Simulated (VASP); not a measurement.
The system is Ni.

```
Ni
1.0
     0.00000    1.77280    1.77280
     1.77280    0.00000    1.77280
     1.77280    1.77280    0.00000
Ni
1
Direct
  0.00000 0.00000 0.00000
```

Base run:

* Program: VASP 6.6.1
* Functional: PBE
* Potentials or basis: VASP PAW PBE potentials, release 64 (Ni)
* Cutoff: 600 eV
* k mesh: 11 × 11 × 11
* Occupations: gaussian, width 0.1 eV
* Spin: collinear spin, ferromagnetic start
* Starting moments: [0.69] μB
* Fixed moment: 0.69 μB

Its results: pressure -4.0 GPa; site moments Ni +0.70 μB.

Problem. After a change of settings the same cell gave: pressure 15.2 GPa; site moments Ni +1.73 μB. Which change was it?
A. fixed moment from 0.69 μB to none; moments at the start from [0.69] to [0.2]
B. fixed moment from 0.69 μB to 0.92 μB; moments at the start from [0.69] to [0.92]
C. fixed moment from 0.69 μB to 1.84 μB; moments at the start from [0.69] to [1.84]

Solution. C.

Caveats: the total moment is fixed, so each spin has its own Fermi level and the state may be an excited one; the cell stands under tension (at least some runs); the cell stands under pressure (at least some runs).

Time and hardware: 4 timed runs behind this (PBE single point) took 18 to 23 s of wall time each, on one MPI rank of Intel Xeon 8481C. Launch command: `mpirun -np 1 vasp_std > vasp.out`. The hosts were shared, so the times are rough.
